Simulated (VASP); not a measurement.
# Ga (I4/mmm) in VASP: single point with r2SCAN

Aim: the single point of Ga with r2SCAN.

Everything below comes from runs of VASP 6.6.1. Logs are shortened: lines on timing, memory, paths and dates and some standing lists are left out, and cuts for length are marked.

## 1. The cell of the first run

Symmetry: I4/mmm, No. 139, tetragonal system. The conventional cell has a = 2.892 Å, b = 2.892 Å, c = 4.592 Å, α = 90.00°, β = 90.00°, γ = 90.00°. Within 3.8 Å of Ga (site symmetry 4/mmm) lie 12 Ga at 2.89 to 3.07 Å.

## 2. Single point, r2SCAN (strain +0.030 along x and y, +0.030 along z)

File POSCAR:

```
Ga
1.0
   -1.4461200000      1.4461200000      2.2958700000
    1.4461200000     -1.4461200000      2.2958700000
    1.4461200000      1.4461200000     -2.2958700000
Ga
1
Direct
    0.0000000000      0.0000000000      0.0000000000
```

File INCAR.step1:

```
ALGO = Normal ; EDIFF = 1E-4
ENCUT = 520 ; GGA = PE
ISMEAR = 0 ; LASPH = T
LCHARG = F ; LREAL = F
LWAVE = T ; NBANDS = 12
NELM = 100 ; PREC = Accurate
SIGMA = 0.15
```

File INCAR.step2:

```
ALGO = Normal ; EDIFF = 1E-6
ENCUT = 520 ; ISIF = 2
ISMEAR = 0 ; ISTART = 1
LASPH = T ; LCHARG = F
LMIXTAU = T ; LREAL = F
LWAVE = F ; METAGGA = R2SCAN
NBANDS = 12 ; NELM = 100
PREC = Accurate ; SIGMA = 0.15
```

File KPOINTS:

```
k-points
0
Gamma
  24 24 24
```

Potentials or basis: VASP PAW PBE potentials, release 64 (Ga_d).

On the command line:

```
$ cat potpaw_PBE.64/Ga_d/POTCAR > POTCAR
$ cp INCAR.step1 INCAR
$ mpirun -np 1 vasp_std > vasp.out
$ cp INCAR.step2 INCAR
$ mpirun -np 1 vasp_std > vasp.out
```

OUTCAR:

```text
EDIFF = 1E-6
   ENCUT = 520
   ISIF = 2
   ISMEAR = 0
   ISTART = 1
   LASPH = T
   LREAL = F
   METAGGA = R2SCAN
   NELM = 100
   PREC = Accurate

 ion  position               nearest neighbor table
   1  0.000  0.000  0.000-

  LATTYP: Found a body centered tetragonal cell.
 ALAT       =     2.8922400000
 C/A-ratio  =     1.5876068376

  Lattice vectors:

 A1 = (  -1.4461200000,   1.4461200000,   2.2958700000)
 A2 = (   1.4461200000,  -1.4461200000,   2.2958700000)
 A3 = (   1.4461200000,   1.4461200000,  -2.2958700000)

Analysis of symmetry for initial positions (statically):
=====================================================================
 Subroutine PRICEL returns:
 Original cell was already a primitive cell.

 Routine SETGRP: Setting up the symmetry group for a
 body centered tetragonal supercell.

 Subroutine GETGRP returns: Found 16 space group operations
 (whereof 16 operations were pure point group operations)
 out of a pool of 16 trial point group operations.

The static configuration has the point symmetry D_4h.

Analysis of symmetry for dynamics (positions and initial velocities):
=====================================================================
 Subroutine PRICEL returns:
 Original cell was already a primitive cell.

 Routine SETGRP: Setting up the symmetry group for a
 body centered tetragonal supercell.

 Subroutine GETGRP returns: Found 16 space group operations
 (whereof 16 operations were pure point group operations)
 out of a pool of 16 trial point group operations.

The dynamic configuration has the point symmetry D_4h.

 Subroutine INISYM returns: Found 16 space group operations
 (whereof 16 operations are pure point group operations),
 and found     1 'primitive' translations

----------------------------------------------------------------------------------------

                                     Primitive cell

  volume of cell :      19.2051

  direct lattice vectors                    reciprocal lattice vectors
    -1.446120000  1.446120000  2.295870000     0.000000000  0.345752773  0.217782366
     1.446120000 -1.446120000  2.295870000     0.345752773  0.000000000  0.217782366
     1.446120000  1.446120000 -2.295870000     0.345752773  0.345752773  0.000000000

  length of vectors
     3.074661797  3.074661797  3.074661797     0.408624692  0.408624692  0.488968261

  position of ions in fractional coordinates (direct lattice)
[... 78 lines left out ...]
   LREAL  =      F    real-space projection
   EDIFFG = 0.1E-04   stopping-criterion for IOM
   NSW    =      0    number of steps for IOM
   IBRION =     -1    ionic relax: 0-MD 1-quasi-New 2-CG
   NFREE  =      0    steps in history (QN), initial steepest desc. (CG)
   ISIF   =      2    stress and relaxation
   ISYM   =      2    0-nonsym 1-usesym 2-fastsym
   POTIM  = 0.5000    time-step for ionic-motion
   TEBEG  =    0.0;   TEEND  =   0.0 temperature during run
   PSTRESS=    0.0 pullay stress
   NELECT =      13.0000    total number of electrons
   NUPDOWN=      -1.0000    fix difference up-down
   EMIN   =  10.00;   EMAX   =-10.00  energy-range for DOS
   EFERMI =   0.00;   METHOD = LEGACY
   ISMEAR =     0;   SIGMA  =   0.15  broadening in eV -4-tet -1-fermi 0-gaus
   EFERMI_NEDOS =   21; number of points for ismear=-14 and -15
   IALGO  =     38    algorithm
   IMIX   =      4    mixing-type and parameters
     AMIX     =   0.40;   BMIX     =  1.00
     AMIX_MAG =   1.60;   BMIX_MAG =  1.00
  volume/ion in A,a.u.               =      19.21       129.60
  Fermi-wavevector in a.u.,A,eV,Ry     =   1.437421  2.716332 28.112071  2.066179
  Thomas-Fermi vector in A             =   2.556500
   LORBIT       =      0    0 simple, 1 ext, 2 COOP (PROOUT), +10 PAW based schemes
   METAGGA = R2SCAN    functional components
   LHFCALC =     F    Hartree Fock is set to
   AEXX    =    0.0000 exact exchange contribution
   IVDW    =     0    specifies the selected vdW correction
   LEPSILON=     F    determine dielectric tensor
   LRPA    =     F    only Hartree local field effects (RPA)
 non-spin polarized calculation
 Gauss-broadening in eV      SIGMA  =   0.15
  energy-cutoff  :      520.00
  volume of cell :       19.21
 maximum number of plane-waves:       537
   NGX = 11   NGY = 11   NGZ = 11

 number of electron      13.0000010 magnetization

 Free energy of the ion-electron system (eV)
  ---------------------------------------------------
  ext. energy  EPLUGINS =         0.00000000
  ---------------------------------------------------
  free energy    TOTEN  =       -11.29436023 eV

  energy without entropy =      -11.28992394  energy(sigma->0) =      -11.29214208

 E-fermi :   5.2706     XC(G=0): -12.0689

 val. band max:        5.2676110735   @ k =  -0.2917   0.3750   0.2917
 cond. band min:       5.2715129552   @ k =  -0.3333   0.3750   0.2500
 fundamental gap:      0.0039018818
 Fermi energy:         5.2705765557

 k-point     1 :       0.0000    0.0000    0.0000
  band No.  band energies     occupation
      1     -10.2208      2.00000
      2     -10.1104      2.00000
      3     -10.1104      2.00000
      4     -10.0942      2.00000
      5      -9.9707      2.00000
      6      -6.2167      2.00000
      7      18.0290      0.00000
      8      18.0291      0.00000
      9      18.0541      0.00000
     10      21.5692      0.00000
     11      22.0561      0.00000
     12      22.3857      0.00000
[... 331 lines left out ...]
 k-point    24 :       0.4583    0.0417    0.0000
  band No.  band energies     occupation
      1     -10.2246      2.00000
      2     -10.1894      2.00000
      3     -10.0956      2.00000
      4      -9.9458      2.00000
      5      -9.9124      2.00000
      6      -0.2109      2.00000
      7       1.7117      2.00000
      8      13.7960      0.00000
      9      16.4305      0.00000
     10      18.2900      0.00000
     11      20.3585      0.00000
     12      22.3294      0.00000

 [... further k-points ...]
[... 5 lines left out ...]
  --------------------------------------------------------------------------------------
  -------------------------------------------------------------------------------------
  Total       -0.4194066     -0.4194066     -0.4077082      0.0000000      0.0000000      0.0000000
  in kB      -34.9888650    -34.9888650    -34.0129345      0.0000000      0.0000000      0.0000000
  external PRESSURE =     -34.6635548 kB  Pullay stress =       0.0000000 kB

 VOLUME and BASIS-vectors are now :
 -----------------------------------------------------------------------------
  energy-cutoff  :      520.00
  volume of cell :       19.21
      direct lattice vectors                 reciprocal lattice vectors
    -1.446120000  1.446120000  2.295870000     0.000000000  0.345752773  0.217782366
     1.446120000 -1.446120000  2.295870000     0.345752773  0.000000000  0.217782366
     1.446120000  1.446120000 -2.295870000     0.345752773  0.345752773  0.000000000

 POSITION                                       TOTAL-FORCE (eV/Angst)
 -----------------------------------------------------------------------------------
      0.00000      0.00000      0.00000         0.000000     -0.000000     -0.000000
 -----------------------------------------------------------------------------------
    total drift:                                0.000000      0.000000     -0.000000

  FREE ENERGIE OF THE ION-ELECTRON SYSTEM (eV)
  ---------------------------------------------------
  free  energy   TOTEN  =       -11.2943602257 eV

  energy  without entropy=      -11.2899239372  energy(sigma->0) =      -11.29214208
```

OSZICAR.step1:

```text
N       E                     dE             d eps       ncg     rms          rms(c)
DAV:   1     0.439626561940E+02    0.43963E+02   -0.66965E+03 27540   0.187E+03
DAV:   2    -0.726955307904E+00   -0.44690E+02   -0.43114E+02 26912   0.263E+02
DAV:   3    -0.289814770053E+01   -0.21712E+01   -0.21657E+01 29156   0.460E+01
DAV:   4    -0.291633308489E+01   -0.18185E-01   -0.18183E-01 29452   0.451E+00
DAV:   5    -0.291653136251E+01   -0.19828E-03   -0.19827E-03 30368   0.456E-01    0.816E-01
DAV:   6    -0.289568487757E+01    0.20846E-01   -0.32907E-02 32020   0.361E+00    0.419E-01
DAV:   7    -0.289087543419E+01    0.48094E-02   -0.65508E-03 38132   0.134E+00    0.115E-01
DAV:   8    -0.289035678475E+01    0.51865E-03   -0.62085E-04 28912   0.453E-01    0.889E-03
DAV:   9    -0.289036116020E+01   -0.43754E-05   -0.57195E-06 17732   0.366E-02
   1 F= -.28903612E+01 E0= -.28881122E+01  d E =-.449800E-02
```

Wall time 14 min (1 thread of Intel Xeon 8259CL, shared host); peak memory 0.35 GiB.

Results:

| Property | Result |
| --- | --- |
| Free energy | -11.2944 eV |
| Pressure | -3.5 GPa |
| Band gap on the k mesh | zero (an odd number of electrons rules out a gap without spin polarisation) |

Levels at points of the mesh, in eV from the Fermi level:
```
           k point  band 3  band 4  band 5  band 6  band 7  band 8  band 9  band 10
(0.00, 0.00, 0.00)  -15.38  -15.36  -15.24  -11.49   12.76   12.76   12.78    16.30
(0.50, 0.00, 0.00)  -15.37  -15.21  -15.18   -5.08   -4.09    8.64   11.71    12.85
(0.50, 0.50, 0.00)  -15.21  -15.21  -15.11   -2.21   -1.45    4.09    5.13     8.27
(0.50, 0.50, 0.50)  -15.19  -15.18  -15.18   -3.94   -3.54    6.54    6.54     9.76
```

Caveat: the cell differs from its parent crystal (strain +0.030 along x and y, +0.030 along z); the cell stands under tension; the PAW data sets were made with another functional, which shifts forces and pressure a little.
